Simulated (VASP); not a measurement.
# AgI (Imm2) in VASP: single point with HSE06

Aim: the single point of AgI with HSE06.

Program: VASP 6.6.1. These are calculated values, not measurements. Logs are shortened: lines on timing, memory, paths and dates and some standing lists are left out, and cuts for length are marked.

## 1. The cell of the first run

The structure is orthorhombic, space group Imm2 (No. 44). Conventional cell: a = 4.649 Å, b = 4.670 Å, c = 6.582 Å, α = 90.00°, β = 90.00°, γ = 90.00°. Within 3.8 Å of Ag (site symmetry mm2) lie 4 I at 2.85 Å. Within 3.8 Å of I (site symmetry mm2) lie 4 Ag at 2.85 Å.

## 2. Single point, HSE06 (uniaxial x strain +0.5%)

Contents of POSCAR:

```
AgI
1.0
   -2.3347844074      2.3243249452      3.2907520921
    2.3347844074     -2.3243249452      3.2907520921
    2.3347844074      2.3243249452     -3.2907520921
Ag I
1 1
Direct
    0.2493810404      0.7493810404      0.5000000000
    0.0006189596      0.0006189596      0.0000000000
```

Contents of INCAR.step1:

```
SYSTEM = AgI
ALGO = Normal ; EDIFF = 1E-5
ENCUT = 400 ; GGA = PE
GGA_COMPAT = .False. ; ISIF = 2
ISMEAR = 0 ; KPAR = 4
LASPH = .True. ; LCHARG = .False.
LREAL = .False. ; LWAVE = .True.
NBANDS = 16 ; NELM = 120
PREC = Accurate ; SIGMA = 0.01
```

Contents of INCAR.step2:

```
SYSTEM = AgI
ALGO = Normal ; EDIFF = 1E-6
ENCUT = 400 ; GGA = PE
GGA_COMPAT = .False. ; HFSCREEN = 0.2079
ISIF = 2 ; ISMEAR = 0
ISTART = 1 ; KPAR = 4
LASPH = .True. ; LCHARG = .False.
LHFCALC = .True. ; LREAL = .False.
LWAVE = .False. ; NBANDS = 16
NELM = 120 ; PREC = Accurate
PRECFOCK = Normal ; SIGMA = 0.01
```

Contents of KPOINTS:

```
k-points
0
Gamma
  6 6 6
  0 0 0
```

Potentials or basis: VASP PAW PBE potentials, release 64 (Ag, I).

Run with:

```
> cat potpaw_PBE.64/Ag/POTCAR potpaw_PBE.64/I/POTCAR > POTCAR
> cp INCAR.step1 INCAR
> mpirun -np 4 vasp_std > vasp.out
> cp INCAR.step2 INCAR
> mpirun -np 4 vasp_std > vasp.out
```

OUTCAR:

```text
SYSTEM = AgI
   EDIFF = 1E-6
   ENCUT = 400
   GGA = PE
   HFSCREEN = 0.2079
   ISIF = 2
   ISMEAR = 0
   ISTART = 1
   LASPH = .True.
   LHFCALC = .True.
   LREAL = .False.
   NELM = 120
   PREC = Accurate
   PRECFOCK = Normal

 ion  position               nearest neighbor table
   1  0.249  0.749  0.500-   2 2.85   2 2.85   2 2.85   2 2.85
   2  0.001  0.001  0.000-   1 2.85   1 2.85   1 2.85   1 2.85

  LATTYP: Found a body centered orthorhombic cell.
 ALAT       =     4.6486498904
 B/A-ratio  =     1.0045000000
 C/A-ratio  =     1.4157883126

  Lattice vectors:

 A1 = (   2.3347844074,   2.3243249452,   3.2907520921)
 A2 = (  -2.3347844074,  -2.3243249452,   3.2907520921)
 A3 = (   2.3347844074,  -2.3243249452,  -3.2907520921)

Analysis of symmetry for initial positions (statically):
=====================================================================
 Subroutine PRICEL returns:
 Original cell was already a primitive cell.

 Routine SETGRP: Setting up the symmetry group for a
 body centered orthorhombic supercell.

 Subroutine GETGRP returns: Found  4 space group operations
 (whereof  4 operations were pure point group operations)
 out of a pool of  8 trial point group operations.

The static configuration has the point symmetry C_2v.

Analysis of symmetry for dynamics (positions and initial velocities):
=====================================================================
 Subroutine PRICEL returns:
 Original cell was already a primitive cell.

 Routine SETGRP: Setting up the symmetry group for a
 body centered orthorhombic supercell.

 Subroutine GETGRP returns: Found  4 space group operations
 (whereof  4 operations were pure point group operations)
 out of a pool of  8 trial point group operations.

The dynamic configuration has the point symmetry C_2v.

 Subroutine INISYM returns: Found  4 space group operations
 (whereof  4 operations are pure point group operations),
 and found     1 'primitive' translations

----------------------------------------------------------------------------------------

                                     Primitive cell

  volume of cell :      71.4330

  direct lattice vectors                    reciprocal lattice vectors
    -2.334784407  2.324324945  3.290752092     0.000000000  0.215116222  0.151940950
     2.334784407 -2.324324945  3.290752092     0.214152535  0.000000000  0.151940950
     2.334784407  2.324324945 -3.290752092     0.214152535  0.215116222  0.000000000

  length of vectors
     4.656474419  4.656474419  4.656474419     0.263364844  0.262578294  0.303539614

  position of ions in fractional coordinates (direct lattice)
     0.249381040  0.749381040  0.500000000
     0.000618960  0.000618960  0.000000000

  ion indices of the primitive-cell ions
   primitive index   ion index
                 1           1
                 2           2

----------------------------------------------------------------------------------------

 KPOINTS: k-points

Automatic generation of k-mesh.
 Grid dimensions read from file:
 generate k-points for:    6    6    6

 Generating k-lattice:

  Cartesian coordinates                     Fractional coordinates (reciprocal lattice)
     0.000000000  0.035852704  0.025323492     0.166666667  0.000000000  0.000000000
     0.035692089  0.000000000  0.025323492     0.000000000  0.166666667 -0.000000000
     0.035692089  0.035852704  0.000000000     0.000000000 -0.000000000  0.166666667

  Length of vectors
     0.043894141  0.043763049  0.050589936

  Shift w.r.t. Gamma in fractional coordinates (k-lattice)
     0.000000000  0.000000000  0.000000000

 Subroutine IBZKPT returns following result:
 ===========================================

 Found     46 irreducible k-points:

 Following reciprocal coordinates:
            Coordinates               Weight
  0.000000  0.000000  0.000000      1.000000
  0.166667 -0.000000  0.000000      4.000000
  0.333333  0.000000 -0.000000      4.000000
  0.500000  0.000000  0.000000      2.000000
 -0.000000  0.166667  0.000000      4.000000
  0.166667  0.166667  0.000000      8.000000
[... 16 lines left out ...]
 -0.166667  0.166667  0.166667      2.000000
  0.166667  0.333333  0.166667      4.000000
 [... further k-points ...]
   k-points           NKPTS =     46   k-points in BZ     NKDIM =    216   number of bands    NBANDS=     16
   number of dos      NEDOS =    301   number of ions     NIONS =      2
   total plane-waves  NPLWV =  27000
   dimension x,y,z NGX =    30 NGY =   30 NGZ =   30
   dimension x,y,z NGXF=    60 NGYF=   60 NGZF=   60
   ions per type =               1   1
   NGX,Y,Z   is equivalent  to a cutoff of  10.71, 10.71, 10.71 a.u.
   NGXF,Y,Z  is equivalent  to a cutoff of  21.42, 21.42, 21.42 a.u.
 SYSTEM =  AgI
   PREC   = accura    normal or accurate (medium, high low for compatibility)
   ISTART =      1    job   : 0-new  1-cont  2-samecut
   ICHARG =      0    charge: 1-file 2-atom 10-const
   ISPIN  =      1    spin polarized calculation?
   LNONCOLLINEAR =      F non collinear calculations
   LSORBIT =      F    spin-orbit coupling
   LASPH  =      T    aspherical Exc in radial PAW
   ENCUT  =  400.0 eV  29.40 Ry    5.42 a.u.   7.59  7.59  7.59*2*pi/ulx,y,z
   NELM   =    120;   NELMIN=  2; NELMDL=  0     # of ELM steps
   EDIFF  = 0.1E-05   stopping-criterion for ELM
   LREAL  =      F    real-space projection
   EDIFFG = 0.1E-04   stopping-criterion for IOM
   NSW    =      0    number of steps for IOM
   IBRION =     -1    ionic relax: 0-MD 1-quasi-New 2-CG
   NFREE  =      0    steps in history (QN), initial steepest desc. (CG)
   ISIF   =      2    stress and relaxation
   ISYM   =      3    0-nonsym 1-usesym 2-fastsym
   POTIM  = 0.5000    time-step for ionic-motion
   TEBEG  =    0.0;   TEEND  =   0.0 temperature during run
   PSTRESS=    0.0 pullay stress
   NELECT =      18.0000    total number of electrons
   NUPDOWN=      -1.0000    fix difference up-down
   EMIN   =  10.00;   EMAX   =-10.00  energy-range for DOS
   EFERMI =   0.00;   METHOD = LEGACY
   ISMEAR =     0;   SIGMA  =   0.01  broadening in eV -4-tet -1-fermi 0-gaus
   EFERMI_NEDOS =   21; number of points for ismear=-14 and -15
   IALGO  =     38    algorithm
   IMIX   =      1    mixing-type and parameters
     AMIX     =   0.40;   BMIX     =  1.00
     AMIX_MAG =   1.60;   BMIX_MAG =  1.00
  volume/ion in A,a.u.               =      35.72       241.03
  Fermi-wavevector in a.u.,A,eV,Ry     =   1.034029  1.954032 14.547568  1.069216
  Thomas-Fermi vector in A             =   2.168304
   LORBIT       =      0    0 simple, 1 ext, 2 COOP (PROOUT), +10 PAW based schemes
   GGA     = PE    functional components
   LHFCALC =     T    Hartree Fock is set to
   PRECFOCK=normal    Normal, Fast or Accurate (Low or Medium for compatibility)
   ENCUT4O =  -1.0   cutoff for four orbital integrals eV
   NKREDX  =     1    reduce k-point grid by
   NKREDY  =     1    reduce k-point grid by
   NKREDZ  =     1    reduce k-point grid by
   AEXX    =    0.2500 exact exchange contribution
   HFSCREEN=    0.2079 screening length (either q_TF or 0.3 A-1)
   HFSCREENC=   0.2079 screening length for correlation (either q_TF or 0.3 A-1)
   ENCUTFOCK=  -1.0 apply spherical cutoff to Coloumb kernel
   IVDW    =     0    specifies the selected vdW correction
   LEPSILON=     F    determine dielectric tensor
   LRPA    =     F    only Hartree local field effects (RPA)
 non-spin polarized calculation
 Gauss-broadening in eV      SIGMA  =   0.01
  energy-cutoff  :      400.00
  volume of cell :       71.43
 maximum number of plane-waves:      1313
  NGX = 24; NGY = 24; NGZ = 24

 number of electron      17.9999993 magnetization

 Free energy of the ion-electron system (eV)
  ---------------------------------------------------
  ext. energy  EPLUGINS =         0.00000000
  ---------------------------------------------------
  free energy    TOTEN  =        -5.73499160 eV

  energy without entropy =       -5.73499160  energy(sigma->0) =       -5.73499160

 E-fermi :   2.0155     XC(G=0):  -6.8662

 val. band max:        1.9229177608   @ k =   0.0000   0.0000   0.0000
 cond. band min:       4.3975732191   @ k =   0.0000   0.0000   0.0000
 fundamental gap:      2.4746554584
 Fermi energy:         2.0155157032

 k-point     1 :       0.0000    0.0000    0.0000
  band No.  band energies     occupation
      1     -11.5361      2.00000
      2      -2.6453      2.00000
      3      -2.6397      2.00000
      4      -2.6349      2.00000
      5      -1.6344      2.00000
      6      -1.6337      2.00000
[... 8 lines left out ...]
     15      13.1708      0.00000
     16      13.1837      0.00000

 k-point     2 :       0.1667   -0.0000    0.0000
  band No.  band energies     occupation
      1     -11.4662      2.00000
      2      -2.6119      2.00000
      3      -2.5981      2.00000
      4      -2.5916      2.00000
      5      -1.6388      2.00000
      6      -1.6377      2.00000
[... 8 lines left out ...]
     15      12.4112      0.00000
     16      12.8511      0.00000

 k-point     3 :       0.3333    0.0000   -0.0000
  band No.  band energies     occupation
      1     -11.3206      2.00000
      2      -2.5081      2.00000
      3      -2.5049      2.00000
      4      -2.4212      2.00000
      5      -1.6287      2.00000
      6      -1.6268      2.00000
[... 8 lines left out ...]
     15      12.7475      0.00000
     16      12.7840      0.00000

 k-point     4 :       0.5000    0.0000    0.0000
  band No.  band energies     occupation
      1     -11.2449      2.00000
      2      -2.4673      2.00000
      3      -2.4656      2.00000
      4      -2.0218      2.00000
      5      -1.6105      2.00000
      6      -1.6082      2.00000
[... 8 lines left out ...]
     15      14.0486      0.00000
     16      14.0935      0.00000

 k-point     5 :      -0.0000    0.1667    0.0000
  band No.  band energies     occupation
      1     -11.4668      2.00000
      2      -2.6181      2.00000
      3      -2.5932      2.00000
      4      -2.5885      2.00000
      5      -1.6383      2.00000
      6      -1.6383      2.00000
[... 8 lines left out ...]
     15      12.4153      0.00000
     16      12.8583      0.00000

 k-point     6 :       0.1667    0.1667    0.0000
  band No.  band energies     occupation
      1     -11.3713      2.00000
      2      -2.5515      2.00000
      3      -2.5371      2.00000
      4      -2.5030      2.00000
      5      -1.6614      2.00000
      6      -1.6139      2.00000
[... 8 lines left out ...]
     15      12.9618      0.00000
     16      14.1653      0.00000
[... 267 lines left out ...]
 k-point    21 :       0.1667    0.1667    0.1667
  band No.  band energies     occupation
      1     -11.2251      2.00000
      2      -2.5232      2.00000
      3      -2.3525      2.00000
      4      -2.2157      2.00000
      5      -1.6311      2.00000
      6      -1.5977      2.00000
[... 8 lines left out ...]
     15      14.2997      0.00000
     16      14.8373      0.00000

 k-point    22 :       0.3333    0.1667    0.1667
  band No.  band energies     occupation
      1     -11.1746      2.00000
      2      -2.4652      2.00000
      3      -2.2962      2.00000
      4      -1.9230      2.00000
      5      -1.6910      2.00000
      6      -1.4846      2.00000
[... 8 lines left out ...]
     15      14.0824      0.00000
     16      14.8359      0.00000

 k-point    23 :      -0.1667    0.1667    0.1667
  band No.  band energies     occupation
      1     -11.3724      2.00000
      2      -2.5538      2.00000
      3      -2.5342      2.00000
      4      -2.4994      2.00000
      5      -1.6611      2.00000
      6      -1.6154      2.00000
[... 8 lines left out ...]
     15      12.9516      0.00000
     16      14.1702      0.00000

 k-point    24 :       0.1667    0.3333    0.1667
  band No.  band energies     occupation
      1     -11.1753      2.00000
      2      -2.4641      2.00000
      3      -2.2973      2.00000
      4      -1.9119      2.00000
      5      -1.6919      2.00000
      6      -1.4888      2.00000
[... 8 lines left out ...]
     15      14.0385      0.00000
     16      14.7496      0.00000

 [... further k-points ...]
[... 5 lines left out ...]
  --------------------------------------------------------------------------------------
  -------------------------------------------------------------------------------------
  Total        0.0623632      0.0956546      0.0821262      0.0000000      0.0000000      0.0000000
  in kB        1.3987507      2.1454456      1.8420170      0.0000000      0.0000000      0.0000000
  external PRESSURE =       1.7954044 kB  Pullay stress =       0.0000000 kB

 VOLUME and BASIS-vectors are now :
 -----------------------------------------------------------------------------
  energy-cutoff  :      400.00
  volume of cell :       71.43
      direct lattice vectors                 reciprocal lattice vectors
    -2.334784407  2.324324945  3.290752092     0.000000000  0.215116222  0.151940950
     2.334784407 -2.324324945  3.290752092     0.214152535  0.000000000  0.151940950
     2.334784407  2.324324945 -3.290752092     0.214152535  0.215116222  0.000000000

 POSITION                                       TOTAL-FORCE (eV/Angst)
 -----------------------------------------------------------------------------------
      2.33478      0.00000      1.64130         0.000000     -0.000000      0.000561
      0.00000      0.00000      0.00407        -0.000000      0.000000     -0.000561
 -----------------------------------------------------------------------------------
    total drift:                                0.000001      0.000007     -0.000237

  FREE ENERGIE OF THE ION-ELECTRON SYSTEM (eV)
  ---------------------------------------------------
  free  energy   TOTEN  =        -5.7349915981 eV

  energy  without entropy=       -5.7349915981  energy(sigma->0) =       -5.73499160
```

Wall time 14 min (4 MPI ranks of Intel Xeon 6975P-C (Granite Rapids), shared host); peak memory 0.31 GiB.

Results:

```yaml
Free_energy: -5.7350 eV
Pressure: 0.2 GPa
Band_gap_on_the_k_mesh: 2.47 eV, direct
```

Caveat: the cell differs from its parent crystal (uniaxial x strain +0.5%); the PAW data sets were made with another functional, which shifts forces and pressure a little; spin-orbit coupling is left out, which moves the levels of the heavy elements.
